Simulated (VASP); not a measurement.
# InP (F-43m) in VASP: further runs, part 2 of 2

VASP 6.6.1. Earlier steps stand in the parts before.

**3. Relaxation of the atoms, LDA (strained cell)**

The input, INCAR:

```
ALGO     = Normal         # electronic algorithm
EDIFF    = 1E-7           # SCF threshold, eV
EDIFFG   = -0.002         # ionic threshold
ENCUT    = 450            # plane-wave cutoff, eV
GGA_COMPAT= F            
IBRION   = 2              # ionic algorithm
ISIF     = 2              # what is computed and relaxed
ISMEAR   = 0              # smearing method
LASPH    = T              # aspherical terms in the spheres
LCHARG   = F              # write CHGCAR
LREAL    = F              # projectors in reciprocal space
LWAVE    = F              # write WAVECAR
NELM     = 120            # most SCF steps
NELMIN   = 4            
NSW      = 60             # ionic steps
PREC     = Accurate       # precision mode
SIGMA    = 0.02           # smearing width, eV
```

The input, KPOINTS:

```
k-points
0
Gamma
  10 10 10
```

The input, POSCAR:

```
InP
1.0
    0.0000000000      2.8844689793      2.8844689793
    2.8844689793      0.0000000000      2.8844689793
    2.8844689793      2.8844689793      0.0000000000
In P
1 1
Direct
    0.0000000000      0.0000000000      0.0000000000
    0.2500000000      0.2500000000      0.2500000000
```

Potentials or basis: VASP PAW LDA potentials, release 64 (In_d, P).

The run is started by

```console
cat potpaw_LDA.64/In_d/POTCAR potpaw_LDA.64/P/POTCAR > POTCAR
mpirun -np 1 vasp_std > vasp.out
```

OUTCAR:

```text
EDIFF = 1E-7
   EDIFFG = -0.002
   ENCUT = 450
   IBRION = 2
   ISIF = 2
   ISMEAR = 0
   LASPH = T
   LREAL = F
   NELM = 120
   NELMIN = 4
   NSW = 60
   PREC = Accurate

 ion  position               nearest neighbor table
   1  0.000  0.000  0.000-   2 2.50   2 2.50   2 2.50   2 2.50
   2  0.250  0.250  0.250-   1 2.50   1 2.50   1 2.50   1 2.50

  LATTYP: Found a face centered cubic cell.
 ALAT       =     5.7689379586

  Lattice vectors:

 A1 = (   0.0000000000,   2.8844689793,   2.8844689793)
 A2 = (   2.8844689793,   0.0000000000,   2.8844689793)
 A3 = (   2.8844689793,   2.8844689793,   0.0000000000)

Analysis of symmetry for initial positions (statically):
=====================================================================
 Subroutine PRICEL returns:
 Original cell was already a primitive cell.

 Routine SETGRP: Setting up the symmetry group for a
 face centered cubic supercell.

 Subroutine GETGRP returns: Found 24 space group operations
 (whereof 24 operations were pure point group operations)
 out of a pool of 48 trial point group operations.

The static configuration has the point symmetry T_d .

Analysis of symmetry for dynamics (positions and initial velocities):
=====================================================================
 Subroutine PRICEL returns:
 Original cell was already a primitive cell.

 Routine SETGRP: Setting up the symmetry group for a
 face centered cubic supercell.

 Subroutine GETGRP returns: Found 24 space group operations
 (whereof 24 operations were pure point group operations)
 out of a pool of 48 trial point group operations.

The dynamic configuration has the point symmetry T_d .

 Subroutine INISYM returns: Found 24 space group operations
 (whereof 24 operations are pure point group operations),
 and found     1 'primitive' translations

----------------------------------------------------------------------------------------

                                     Primitive cell

  volume of cell :      47.9985
[... 114 lines left out ...]
   GGA     = CA    functional components
   LHFCALC =     F    Hartree Fock is set to
   AEXX    =    0.0000 exact exchange contribution
   IVDW    =     0    specifies the selected vdW correction
   LEPSILON=     F    determine dielectric tensor
   LRPA    =     F    only Hartree local field effects (RPA)
 conjugate gradient relaxation of ions
 non-spin polarized calculation
 Gauss-broadening in eV      SIGMA  =   0.02
  energy-cutoff  :      450.00
  volume of cell :       48.00
 maximum number of plane-waves:      1056
   NGX = 15   NGY = 15   NGZ = 15

 number of electron      18.0000003 magnetization

 Free energy of the ion-electron system (eV)
  ---------------------------------------------------
  ext. energy  EPLUGINS =         0.00000000
  ---------------------------------------------------
  free energy    TOTEN  =        -9.66340458 eV

  energy without entropy =       -9.66340458  energy(sigma->0) =       -9.66340458

 E-fermi :   5.6631     XC(G=0):  -9.8172

 val. band max:        5.5480230515   @ k =   0.0000   0.0000   0.0000
 cond. band min:       6.3157866057   @ k =   0.0000   0.0000   0.0000
 fundamental gap:      0.7677635542
 Fermi energy:         5.6631463270

 k-point     1 :       0.0000    0.0000    0.0000
  band No.  band energies     occupation
      1      -8.7485      2.00000
      2      -8.7485      2.00000
      3      -8.7485      2.00000
      4      -8.5681      2.00000
      5      -8.5681      2.00000
      6      -6.3355      2.00000
      7       5.5480      2.00000
      8       5.5480      2.00000
      9       5.5480      2.00000
     10       6.3158      0.00000
     11       9.5065      0.00000
     12       9.5065      0.00000
     13       9.5065      0.00000
[... 354 lines left out ...]
  band No.  band energies     occupation
      1      -8.9242      2.00000
      2      -8.6577      2.00000
      3      -8.6534      2.00000
      4      -8.6125      2.00000
      5      -8.5362      2.00000
      6      -4.5069      2.00000
      7       0.6086      2.00000
      8       3.1567      2.00000
      9       3.4509      2.00000
     10       7.5977      0.00000
     11       8.4991      0.00000
     12      12.4198      0.00000
     13      13.0932      0.00000

 [... further k-points ...]
[... 5 lines left out ...]
  --------------------------------------------------------------------------------------
  -------------------------------------------------------------------------------------
  Total        0.7019738      0.7019738      0.7019738     -0.0000000     -0.0000000      0.0000000
  in kB       23.4317029     23.4317029     23.4317029     -0.0000000     -0.0000000      0.0000000
  external PRESSURE =      23.4317029 kB  Pullay stress =       0.0000000 kB

 VOLUME and BASIS-vectors are now :
 -----------------------------------------------------------------------------
  energy-cutoff  :      450.00
  volume of cell :       48.00
      direct lattice vectors                 reciprocal lattice vectors
     0.000000000  2.884468979  2.884468979    -0.173342131  0.173342131  0.173342131
     2.884468979  0.000000000  2.884468979     0.173342131 -0.173342131  0.173342131
     2.884468979  2.884468979  0.000000000     0.173342131  0.173342131 -0.173342131

 POSITION                                       TOTAL-FORCE (eV/Angst)
 -----------------------------------------------------------------------------------
      0.00000      0.00000      0.00000         0.000000      0.000000      0.000000
      1.44223      1.44223      1.44223        -0.000000     -0.000000     -0.000000
 -----------------------------------------------------------------------------------
    total drift:                               -0.000000     -0.000000     -0.000000

  FREE ENERGIE OF THE ION-ELECTRON SYSTEM (eV)
  ---------------------------------------------------
  free  energy   TOTEN  =        -9.6634045835 eV

  energy  without entropy=       -9.6634045835  energy(sigma->0) =       -9.66340458

 reached required accuracy - stopping structural energy minimisation
```

OSZICAR:

```text
N       E                     dE             d eps       ncg     rms          rms(c)
DAV:   1     0.110651382495E+03    0.11065E+03   -0.79581E+03  1235   0.141E+03
DAV:   2    -0.210947926511E+01   -0.11276E+03   -0.10895E+03  1262   0.324E+02
DAV:   3    -0.990779013399E+01   -0.77983E+01   -0.77508E+01  1657   0.901E+01
DAV:   4    -0.101142089385E+02   -0.20642E+00   -0.20629E+00  1400   0.162E+01
DAV:   5    -0.101239335751E+02   -0.97246E-02   -0.97243E-02  1849   0.304E+00    0.629E+00
DAV:   6    -0.971485029833E+01    0.40908E+00   -0.72901E-01  1785   0.163E+01    0.378E+00
DAV:   7    -0.966904118506E+01    0.45809E-01   -0.19714E-01  1684   0.411E+00    0.122E+00
DAV:   8    -0.966374769190E+01    0.52935E-02   -0.16978E-02  1654   0.186E+00    0.489E-01
DAV:   9    -0.966338521205E+01    0.36248E-03   -0.15969E-03  1567   0.653E-01    0.195E-01
DAV:  10    -0.966340434083E+01   -0.19129E-04   -0.16243E-04  1729   0.106E-01    0.130E-01
DAV:  11    -0.966340653464E+01   -0.21938E-05   -0.23438E-05  1843   0.749E-02    0.429E-02
DAV:  12    -0.966340464068E+01    0.18940E-05   -0.73907E-06  1472   0.526E-02    0.206E-02
DAV:  13    -0.966340458350E+01    0.57179E-07   -0.35344E-07  1360   0.571E-03
   1 F= -.96634046E+01 E0= -.96634046E+01  d E =-.966340E+01
```

Run time: 21 s. Hardware: 1 thread of Intel Xeon 8481C, shared host; peak memory 0.15 GiB.

What came out:

| Quantity | Value |
| --- | --- |
| Free energy | -9.6634 eV |
| Pressure after relaxing | 2.3 GPa |
| Band gap on the k mesh | 0.77 eV |

Final structure:
```
In P
1.0
     0.00000    2.88447    2.88447
     2.88447    0.00000    2.88447
     2.88447    2.88447    0.00000
In P
1 1
Direct
  0.00000 0.00000 0.00000
  0.25000 0.25000 0.25000
```

Caveat: the cell differs from its parent crystal (strained cell); the relaxation stopped at its first step, so nothing moved; semilocal functionals underestimate gaps, and a narrow one can read as zero; spin-orbit coupling is left out, which moves the levels of the heavy elements.
